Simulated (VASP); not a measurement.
TaN, 4 atoms in the cell. The structure is orthorhombic, space group Cmc2_1 (No. 36). The conventional cell has a = 2.916 Å, b = 5.869 Å, c = 6.103 Å, α = 90.00°, β = 90.00°, γ = 90.00°. Ta (site symmetry m) has 4 N at 1.98 to 2.23 Å within 2.6 Å. N (site symmetry m) has 4 Ta at 1.98 to 2.23 Å within 2.6 Å.  This cell differs from its parent crystal: strain +e along x and -e along y -0.0750, strain +e along z and -e/2 along x and y +0.0000.

* Program: VASP 6.6.1
* Task: single point
* Functional: PBE
* Potentials or basis: VASP PAW PBE potentials, release 64 (Ta_pv, N)
* Cutoff: 520 eV
* k mesh: 15 × 15 × 8
* Occupations: gaussian, width 0.15 eV
* Spin: no spin polarisation
* Dipole correction: no
* Further INCAR settings: ALGO = Fast; EDIFF = 1e-06; NBANDS = 24

Potentials or basis: VASP PAW PBE potentials, release 64 (Ta_pv, N).

The run is started by

```sh
$ cat potpaw_PBE.64/Ta_pv/POTCAR potpaw_PBE.64/N/POTCAR > POTCAR
$ mpirun -np 1 vasp_std > vasp.out
```

Hardware: 1 thread of Oxide Virtual Turin-like Processor, with other jobs on the host.

How long does it take, and how much memory?

It took 8.4 min on 1 thread of Oxide Virtual Turin-like Processor, on a shared host, peak memory 0.39 GiB. Counts: scf iterations 15, k points 320.
